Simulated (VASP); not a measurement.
Here is a VASP 6.6.1 calculation.

The input INCAR:

```
PREC = Accurate
ENCUT = 400
EDIFF = 1E-8
ISMEAR = -1
SIGMA = 0.05
LREAL = F
LASPH = T
NELM = 120
ALGO = Normal
ISIF = 2
LWAVE = F
LCHARG = F
GGA = PE
LEFG = T
NBANDS = 16
GGA_COMPAT = F
```

File KPOINTS:

```
Automatic mesh
0
Gamma
  10 10 10
```

POSCAR

```
GaAs
1.0
   -1.8807739600      1.8807739600      3.0258508800
    1.8807739600     -1.8807739600      3.0258508800
    1.8807739600      1.8807739600     -3.0258508800
Ga As
1 1
Direct
    0.0000000000      0.0000000000      0.0000000000
    0.5000000000      0.5000000000      0.0000000000
```

Potentials or basis: VASP PAW PBE potentials, release 64 (Ga_d, As).

Run with:

```bash
$ cat potpaw_PBE.64/Ga_d/POTCAR potpaw_PBE.64/As/POTCAR > POTCAR
$ mpirun -np 1 vasp_std > vasp.out
```

Predict the band gap on the k mesh.

zero (bands 9 and 10 overlap by 2.56 eV).

What does it give for the pressure?

-3.5 GPa.

Electric field gradients, principal values (V/Å²):
```
atom    least   middle  greatest (by size)
1 Ga  -28.295  -28.305              56.600
2 As   -2.869   -2.869               5.737
```

Caveat: the stress differs along the axes, from -7 to -2 GPa; without QUAD_EFG the Cq values of the log hold for a quadrupole moment of 1 mb, not for the nuclei.

Timing: the VASP run behind this (2 atoms in its input) needed 48 s on one MPI rank of Intel Xeon Platinum 8259CL (Skylake/Cascade Lake). The host was shared with other jobs, which can slow a run.
